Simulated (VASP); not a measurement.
## BeCd3S4: single point with PBE

Crystal: BeCd3S4.

```xyz
8
Lattice="5.8659 0.0000 0.0000 -2.9330 5.0800 0.0000 0.0000 0.0000 4.9844" Properties=species:S:1:pos:R:3 pbc="T T T"
Be    0.0000    0.0000    2.4922
Cd    2.9330    0.0000    2.4922
Cd   -1.4665    2.5400    2.4922
Cd    1.4665    2.5400    2.4922
S     2.9330    0.0000    0.0000
S    -1.4665    2.5400    0.0000
S     1.4665    2.5400    0.0000
S     0.0000    0.0000    0.0000
```

The cell was generated, and may not be a known phase.

```
Program                : VASP 6.6.1
Task                   : single point
Functional             : PBE
Potentials or basis    : VASP PAW PBE potentials, release 64 (Be, Cd, S)
Cutoff                 : 600 eV
k mesh                 : 2 × 2 × 2
Occupations            : gaussian, width 0.15 eV
Spin                   : no spin polarisation
Dipole correction      : no
Further INCAR settings : ALGO = Normal; EDIFF = 1e-06; NBANDS = 41
```

The pressure is 0.1 GPa and the band gap on the k mesh is zero (bands 31 and 32 overlap by 1.17 eV).

Stress tensor (GPa, compression positive):
```
-0.08  0.00  0.00
 0.00 -0.08  0.00
 0.00  0.00  0.61
```

Levels at points of the mesh, in eV from the Fermi level:
```csv
k point,band 28,band 29,band 30,band 31,band 32,band 33,band 34,band 35
"(0.00, 0.00, 0.00)",-0.30,-0.30,-0.28,0.05,0.05,0.37,1.27,1.40
"(0.50, 0.00, 0.00)",-2.64,-2.59,-2.32,-2.25,-0.73,-0.70,0.47,0.54
"(0.00, 0.00, 0.50)",-1.42,-1.30,-0.09,-0.09,-0.06,0.74,1.65,1.65
"(0.50, 0.00, 0.50)",-2.26,-2.21,0.33,0.44,0.66,0.66,0.99,1.09
```

Run time: 31 s on 1 thread of Intel Xeon 8481C, with other jobs on the host, peak memory 0.29 GiB.

Caveat: the k points lie up to 0.63 Å⁻¹ apart, too coarse for converged energies and pressures of a metal.
